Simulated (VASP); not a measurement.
Write the native input for VASP 6.6.1 that does the following.

* Task: single point
* Functional: PBE
* Potentials or basis: VASP PAW PBE potentials, release 64 (Co)
* Cutoff: 520 eV
* k mesh: 26 × 26 × 26
* Occupations: fermi-dirac, width 0.1 eV
* Spin: no spin polarisation
* Dipole correction: no
* Further INCAR settings: ALGO = Normal; EDIFF = 1e-06; NBANDS = 10

The structure of Co lies in POSCAR:

```
Co
1.0
   -1.4188881418      1.4188881418      1.4188881418
    1.4188881418     -1.4188881418      1.4188881418
    1.4188881418      1.4188881418     -1.4188881418
Co
1
Direct
    0.0000000000      0.0000000000      0.0000000000
```

This cell differs from its parent crystal: volume scaled by 1.08.

The input as run:

INCAR

```
  PREC = Accurate
  ENCUT = 520
  EDIFF = 1E-6
  ISMEAR = -1
  SIGMA = 0.1
  LREAL = False
  LASPH = True
  NELM = 60
  ALGO = Normal
  ISIF = 2
  LWAVE = False
  LCHARG = True
  GGA = PE
  LELF = True
  LVHAR = True
  NBANDS = 10
```

KPOINTS

```
Automatic mesh
0
Gamma
  26 26 26
```

Potentials or basis: VASP PAW PBE potentials, release 64 (Co).

Run with:

```console
$ cat potpaw_PBE.64/Co/POTCAR > POTCAR
$ mpirun -np 1 vasp_std > vasp.out
```

Results of the run:

```
Pressure : -15.4 GPa
```

Caveat: the run has no spin polarisation.

Run time: 30 s on 1 thread of Intel Xeon 6975P-C, with other jobs on the host, peak memory 0.17 GiB.
